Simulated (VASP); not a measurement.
# HfAl3N (P6/mmm) in VASP: single point with PBE

Aim: the single point of HfAl3N with PBE.

Everything below comes from runs of VASP 6.6.1. Logs are shortened: lines on timing, memory, paths and dates and some standing lists are left out, and cuts for length are marked.

## (1) The cell of the first run

The structure is hexagonal, space group P6/mmm (No. 191). The conventional cell has a = 5.132 Å, b = 5.132 Å, c = 4.145 Å, α = 90.00°, β = 90.00°, γ = 120.00°. Within 2.7 Å of Hf (site symmetry 6/mmm) lie 2 N at 2.07 Å. Al (site symmetry mmm) has 4 Al at 2.57 Å and 2 N at 2.57 Å and 4 Hf at 3.30 Å within 3.4 Å. Within 2.7 Å of N (site symmetry 6/mmm) lie 2 Hf at 2.07 Å and 6 Al at 2.57 Å.

## (2) Single point, PBE

POSCAR

```
HfAl3N
1.0
    5.1318418503      0.0000000000      0.0000000000
   -2.5659209251      4.4443054105      0.0000000000
    0.0000000000      0.0000000000      4.1452789011
Hf Al N
1 3 1
Direct
    0.0000000000      0.0000000000      0.5000000000
    0.5000000000      0.0000000000      0.0000000000
    0.0000000000      0.5000000000      0.0000000000
    0.5000000000      0.5000000000      0.0000000000
    0.0000000000      0.0000000000      0.0000000000
```

INCAR.step1

```
PREC     = Accurate       # precision mode
ENCUT    = 520            # plane-wave cutoff, eV
EDIFF    = 1E-6           # SCF threshold, eV
ISMEAR   = 0              # smearing method
SIGMA    = 0.1            # smearing width, eV
LREAL    = False          # projectors in reciprocal space
LASPH    = True           # aspherical terms in the spheres
NELM     = 60             # most SCF steps
ALGO     = Normal         # electronic algorithm
ISIF     = 2              # what is computed and relaxed
LWAVE    = False          # write WAVECAR
LCHARG   = True           # write CHGCAR
LMAXMIX  = 4              # l up to which the mixer works
GGA      = PE             # functional
NBANDS   = 20             # bands
```

KPOINTS.step1

```
regular mesh
0
Gamma
  12 12 10
```

INCAR.step2

```
PREC     = Accurate       # precision mode
ENCUT    = 520            # plane-wave cutoff, eV
EDIFF    = 1E-6           # SCF threshold, eV
ISMEAR   = -5             # smearing method
SIGMA    = 0.1            # smearing width, eV
LREAL    = False          # projectors in reciprocal space
LASPH    = True           # aspherical terms in the spheres
NELM     = 60             # most SCF steps
ALGO     = Normal         # electronic algorithm
ISIF     = 2              # what is computed and relaxed
LWAVE    = False          # write WAVECAR
LCHARG   = False          # write CHGCAR
LMAXMIX  = 4              # l up to which the mixer works
GGA      = PE             # functional
LORBIT   = 10             # projections on sites
NBANDS   = 20             # bands
NEDOS    = 2001           # points of the DOS
ICHARG   = 11             # starting density
```

KPOINTS.step2

```
regular mesh
0
Gamma
  18 18 15
```

Potentials or basis: VASP PAW PBE potentials, release 64 (Hf_pv, Al, N).

Run with:

```console
$ cat potpaw_PBE.64/Hf_pv/POTCAR potpaw_PBE.64/Al/POTCAR potpaw_PBE.64/N/POTCAR > POTCAR
$ cp INCAR.step1 INCAR
$ cp KPOINTS.step1 KPOINTS
$ mpirun -np 1 vasp_std > vasp.out
$ cp INCAR.step2 INCAR
$ cp KPOINTS.step2 KPOINTS
$ mpirun -np 1 vasp_std > vasp.out
```

OUTCAR:

```text
PREC = Accurate
   ENCUT = 520
   EDIFF = 1E-6
   ISMEAR = -5
   LREAL = False
   LASPH = True
   NELM = 60
   ISIF = 2
   GGA = PE
   LORBIT = 10
   ICHARG = 11

 ion  position               nearest neighbor table
   1  0.000  0.000  0.500-   5 2.07   5 2.07   3 3.30   3 3.30   3 3.30   3 3.30   4 3.30   4 3.30
                             4 3.30   4 3.30   2 3.30   2 3.30   2 3.30   2 3.30
   2  0.500  0.000  0.000-   4 2.57   4 2.57   3 2.57   3 2.57   5 2.57   5 2.57   1 3.30   1 3.30
                             1 3.30   1 3.30
   3  0.000  0.500  0.000-   5 2.57   5 2.57   2 2.57   2 2.57   4 2.57   4 2.57   1 3.30   1 3.30
                             1 3.30   1 3.30
   4  0.500  0.500  0.000-   2 2.57   2 2.57   5 2.57   5 2.57   3 2.57   3 2.57   1 3.30   1 3.30
                             1 3.30   1 3.30
   5  0.000  0.000  0.000-   1 2.07   1 2.07   3 2.57   3 2.57   4 2.57   4 2.57   2 2.57   2 2.57

  LATTYP: Found a hexagonal cell.
 ALAT       =     5.1318418503
 C/A-ratio  =     0.8077565564

  Lattice vectors:

 A1 = (   5.1318418503,   0.0000000000,   0.0000000000)
 A2 = (  -2.5659209251,   4.4443054105,   0.0000000000)
 A3 = (   0.0000000000,   0.0000000000,   4.1452789011)

Analysis of symmetry for initial positions (statically):
=====================================================================
 Subroutine PRICEL returns:
 Original cell was already a primitive cell.

 Routine SETGRP: Setting up the symmetry group for a
 hexagonal supercell.

 Subroutine GETGRP returns: Found 24 space group operations
 (whereof 24 operations were pure point group operations)
 out of a pool of 24 trial point group operations.

The static configuration has the point symmetry D_6h.

Analysis of symmetry for dynamics (positions and initial velocities):
=====================================================================
 Subroutine PRICEL returns:
 Original cell was already a primitive cell.

 Routine SETGRP: Setting up the symmetry group for a
 hexagonal supercell.

 Subroutine GETGRP returns: Found 24 space group operations
 (whereof 24 operations were pure point group operations)
 out of a pool of 24 trial point group operations.

The dynamic configuration has the point symmetry D_6h.

 Subroutine INISYM returns: Found 24 space group operations
 (whereof 24 operations are pure point group operations),
 and found     1 'primitive' translations

----------------------------------------------------------------------------------------

                                     Primitive cell

  volume of cell :      94.5433

  direct lattice vectors                    reciprocal lattice vectors
     5.131841850  0.000000000  0.000000000     0.194861812  0.112503519  0.000000000
    -2.565920925  4.444305411  0.000000000     0.000000000  0.225007039  0.000000000
     0.000000000  0.000000000  4.145278901     0.000000000  0.000000000  0.241238292

  length of vectors
     5.131841850  5.131841850  4.145278901     0.225007039  0.225007039  0.241238292

  position of ions in fractional coordinates (direct lattice)
     0.000000000  0.000000000  0.500000000
     0.500000000  0.000000000  0.000000000
     0.000000000  0.500000000  0.000000000
     0.500000000  0.500000000  0.000000000
     0.000000000  0.000000000  0.000000000

  ion indices of the primitive-cell ions
   primitive index   ion index
                 1           1
                 2           2
                 3           3
                 4           4
                 5           5

----------------------------------------------------------------------------------------

 KPOINTS: regular mesh

Automatic generation of k-mesh.
 Grid dimensions read from file:
 generate k-points for:   18   18   15

 Generating k-lattice:

  Cartesian coordinates                     Fractional coordinates (reciprocal lattice)
     0.010825656  0.006250196  0.000000000     0.055555556  0.000000000  0.000000000
     0.000000000  0.012500391  0.000000000     0.000000000  0.055555556  0.000000000
     0.000000000  0.000000000  0.016082553     0.000000000  0.000000000  0.066666667

  Length of vectors
     0.012500391  0.012500391  0.016082553

  Shift w.r.t. Gamma in fractional coordinates (k-lattice)
     0.000000000  0.000000000  0.000000000

 TETIRR: Found   4782 inequivalent tetrahedra from    29160

 Subroutine IBZKPT returns following result:
 ===========================================

 Found    296 irreducible k-points:

 Following reciprocal coordinates:
            Coordinates               Weight
  0.000000  0.000000  0.000000      1.000000
  0.055556  0.000000  0.000000      6.000000
  0.111111  0.000000  0.000000      6.000000
  0.166667 -0.000000  0.000000      6.000000
  0.222222  0.000000  0.000000      6.000000
  0.277778  0.000000  0.000000      6.000000
[... 16 lines left out ...]
  0.333333  0.111111  0.000000     12.000000
  0.388889  0.111111  0.000000     12.000000
 [... further k-points ...]
   k-points           NKPTS =    296   k-points in BZ     NKDIM =    296   number of bands    NBANDS=     20
   number of dos      NEDOS =   2001   number of ions     NIONS =      5
   total plane-waves  NPLWV =  51200
   dimension x,y,z NGX =    40 NGY =   40 NGZ =   32
   dimension x,y,z NGXF=    80 NGYF=   80 NGZF=   64
   ions per type =               1   3   1
   NGX,Y,Z   is equivalent  to a cutoff of  12.96, 12.96, 12.83 a.u.
   NGXF,Y,Z  is equivalent  to a cutoff of  25.92, 25.92, 25.67 a.u.
 SYSTEM =  unknown system
   PREC   = accura    normal or accurate (medium, high low for compatibility)
   ISTART =      0    job   : 0-new  1-cont  2-samecut
   ICHARG =     11    charge: 1-file 2-atom 10-const
   ISPIN  =      1    spin polarized calculation?
   LNONCOLLINEAR =      F non collinear calculations
   LSORBIT =      F    spin-orbit coupling
   LASPH  =      T    aspherical Exc in radial PAW
   ENCUT  =  520.0 eV  38.22 Ry    6.18 a.u.   9.54  9.54  7.71*2*pi/ulx,y,z
   NELM   =     60;   NELMIN=  2; NELMDL=  0     # of ELM steps
   EDIFF  = 0.1E-05   stopping-criterion for ELM
   LREAL  =      F    real-space projection
   EDIFFG = 0.1E-04   stopping-criterion for IOM
   NSW    =      0    number of steps for IOM
   IBRION =     -1    ionic relax: 0-MD 1-quasi-New 2-CG
   NFREE  =      0    steps in history (QN), initial steepest desc. (CG)
   ISIF   =      2    stress and relaxation
   ISYM   =      2    0-nonsym 1-usesym 2-fastsym
   POTIM  = 0.5000    time-step for ionic-motion
   TEBEG  =    0.0;   TEEND  =   0.0 temperature during run
   PSTRESS=    0.0 pullay stress
   NELECT =      24.0000    total number of electrons
   NUPDOWN=      -1.0000    fix difference up-down
   EMIN   =  10.00;   EMAX   =-10.00  energy-range for DOS
   EFERMI =   0.00;   METHOD = LEGACY
   ISMEAR =    -5;   SIGMA  =   0.10  broadening in eV -4-tet -1-fermi 0-gaus
   EFERMI_NEDOS =   21; number of points for ismear=-14 and -15
   IALGO  =     38    algorithm
   IMIX   =      4    mixing-type and parameters
     AMIX     =   0.40;   BMIX     =  1.00
     AMIX_MAG =   1.60;   BMIX_MAG =  1.00
  volume/ion in A,a.u.               =      18.91       127.60
  Fermi-wavevector in a.u.,A,eV,Ry     =   1.036577  1.958847 14.619352  1.074492
  Thomas-Fermi vector in A             =   2.170974
   LORBIT       =     10    0 simple, 1 ext, 2 COOP (PROOUT), +10 PAW based schemes
   GGA     = PE    functional components
   LHFCALC =     F    Hartree Fock is set to
   AEXX    =    0.0000 exact exchange contribution
   IVDW    =     0    specifies the selected vdW correction
   LEPSILON=     F    determine dielectric tensor
   LRPA    =     F    only Hartree local field effects (RPA)
 non-spin polarized calculation
 Fermi weights with tetrahedron method with Bloechl corrections
  energy-cutoff  :      520.00
  volume of cell :       94.54
 maximum number of plane-waves:      2583
 NGX is ok and might be reduce to    40

 number of electron      23.9999999 magnetization

 Free energy of the ion-electron system (eV)
  ---------------------------------------------------
  ext. energy  EPLUGINS =         0.00000000
  ---------------------------------------------------
  free energy    TOTEN  =       -27.93393455 eV

  energy without entropy =      -27.93393455  energy(sigma->0) =      -27.93393455

 E-fermi :   5.2524     XC(G=0):  -9.7974

 val. band max:        5.3430695571   @ k =   0.1111   0.0556   0.0000
 cond. band min:       5.1941583325   @ k =   0.3889  -0.0000   0.3333
 fundamental gap:     -0.1489112245
 Fermi energy:         5.2524472909

 k-point     1 :       0.0000    0.0000    0.0000
  band No.  band energies     occupation
      1     -26.1396      2.00000
      2     -26.1396      2.00000
      3     -25.9799      2.00000
      4     -10.1836      2.00000
      5      -2.6495      2.00000
      6       0.1705      2.00000
[... 12 lines left out ...]
     19       8.6784      0.00000
     20      10.8425      0.00000

 k-point     2 :       0.0556    0.0000    0.0000
  band No.  band energies     occupation
      1     -26.1396      2.00000
      2     -26.1396      2.00000
      3     -25.9799      2.00000
      4     -10.1806      2.00000
      5      -2.6594      2.00000
      6       0.1486      2.00000
[... 12 lines left out ...]
     19       8.8103      0.00000
     20      10.5944      0.00000

 k-point     3 :       0.1111    0.0000    0.0000
  band No.  band energies     occupation
      1     -26.1398      2.00000
      2     -26.1396      2.00000
      3     -25.9799      2.00000
      4     -10.1718      2.00000
      5      -2.6866      2.00000
      6       0.0887      2.00000
[... 12 lines left out ...]
     19       8.9916      0.00000
     20      10.2088      0.00000

 k-point     4 :       0.1667   -0.0000    0.0000
  band No.  band energies     occupation
      1     -26.1401      2.00000
      2     -26.1397      2.00000
      3     -25.9799      2.00000
      4     -10.1584      2.00000
      5      -2.7248      2.00000
      6       0.0049      2.00000
[... 429 lines left out ...]
 k-point    23 :       0.3333    0.1111    0.0000
  band No.  band energies     occupation
      1     -26.1414      2.00000
      2     -26.1402      2.00000
      3     -25.9798      2.00000
      4     -10.0898      2.00000
      5      -2.8128      2.00000
      6      -1.1721      2.00000
[... 12 lines left out ...]
     19       9.6526      0.00000
     20       9.9960      0.00000

 k-point    24 :       0.3889    0.1111    0.0000
  band No.  band energies     occupation
      1     -26.1415      2.00000
      2     -26.1403      2.00000
      3     -25.9798      2.00000
      4     -10.0812      2.00000
      5      -2.8112      2.00000
      6      -1.2916      2.00000
[... 12 lines left out ...]
     19       9.6640      0.00000
     20      10.2477      0.00000

 [... further k-points ...]
[... 5 lines left out ...]
  --------------------------------------------------------------------------------------
  -------------------------------------------------------------------------------------
  Total       -0.0414263     -0.0414263     -0.3394367     -0.0000000     -0.0000000      0.0000000
  in kB       -0.7020300     -0.7020300     -5.7522602     -0.0000000     -0.0000000      0.0000000
  external PRESSURE =      -2.3854401 kB  Pullay stress =       0.0000000 kB

 VOLUME and BASIS-vectors are now :
 -----------------------------------------------------------------------------
  energy-cutoff  :      520.00
  volume of cell :       94.54
      direct lattice vectors                 reciprocal lattice vectors
     5.131841850  0.000000000  0.000000000     0.194861812  0.112503519  0.000000000
    -2.565920925  4.444305411  0.000000000     0.000000000  0.225007039  0.000000000
     0.000000000  0.000000000  4.145278901     0.000000000  0.000000000  0.241238292

 POSITION                                       TOTAL-FORCE (eV/Angst)
 -----------------------------------------------------------------------------------
      0.00000      0.00000      2.07264         0.000000      0.000000      0.000000
      2.56592      0.00000      0.00000        -0.000000      0.000000      0.000000
     -1.28296      2.22215      0.00000         0.000000      0.000000      0.000000
      1.28296      2.22215      0.00000         0.000000      0.000000      0.000000
      0.00000      0.00000      0.00000        -0.000000      0.000000      0.000000
 -----------------------------------------------------------------------------------
    total drift:                               -0.000000     -0.000000     -0.000000

  FREE ENERGIE OF THE ION-ELECTRON SYSTEM (eV)
  ---------------------------------------------------
  free  energy   TOTEN  =       -27.9339345502 eV

  energy  without entropy=      -27.9339345502  energy(sigma->0) =      -27.93393455

 total charge

# of ion       s       p       d       tot
------------------------------------------
    1        0.328   6.443   1.507   8.279
    2        0.447   0.338   0.000   0.785
    3        0.447   0.338   0.000   0.785
    4        0.447   0.338   0.000   0.785
    5        1.309   2.350   0.000   3.658
--------------------------------------------------
tot          2.978   9.807   1.507  14.293
```

Run time: 6.4 min. Hardware: 1 thread of AMD EPYC 7R32 (Zen 2), shared host; peak memory 0.61 GiB.

What came out:

```
Valence electrons inside the program's atomic spheres : Hf 8.28; Al 0.79; N 3.66
```

Levels at points of the mesh, in eV from the Fermi level:
```
           k point  band 10  band 11  band 12  band 13  band 14  band 15
(0.00, 0.00, 0.00)    -2.43    -2.43     0.36     0.75     0.75     0.84
(0.50, 0.00, 0.00)    -1.83    -0.80     0.28     0.41     0.46     1.38
```

Caveat: spin-orbit coupling is left out, which moves the levels of the heavy elements.
